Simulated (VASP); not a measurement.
PdSeO, 3 atoms in the cell. The cell holds a slab with vacuum, 3 atoms: a = 3.423 Å, b = 3.423 Å, c = 29.353 Å, α = 90.00°, β = 90.00°, γ = 120.00°. 

- Program: VASP 6.6.1
- Task: relaxation of cell and atoms
- Functional: PBEsol
- Potentials or basis: VASP PAW PBE potentials, release 64 (Pd, O, Se)
- Cutoff: 600 eV
- k mesh: 12 × 12 × 1
- Occupations: fermi-dirac, width 0.02 eV
- Spin: no spin polarisation
- Dipole correction: yes
- Further INCAR settings: ALGO = Normal; EDIFF = 1e-07; IBRION = 2; EDIFFG = -0.005; NSW = 80; ISIF = 3

Potentials or basis: VASP PAW PBE potentials, release 64 (Pd, O, Se).

The run is started by

```console
$ cat potpaw_PBE.64/Pd/POTCAR potpaw_PBE.64/O/POTCAR potpaw_PBE.64/Se/POTCAR > POTCAR
$ mpirun -np 1 vasp_std > vasp.out
```

Hardware: 1 thread of AMD EPYC 9R45 96-Core Processor (Zen 5), on a shared host.

Question: Estimate the wall time of this run.

Answer: Wall time 57 min on 1 thread of AMD EPYC 9R45 96-Core Processor (Zen 5), with other jobs on the host, peak memory 0.55 GiB. Counts: scf iterations 704, k points 19, ion steps 46.
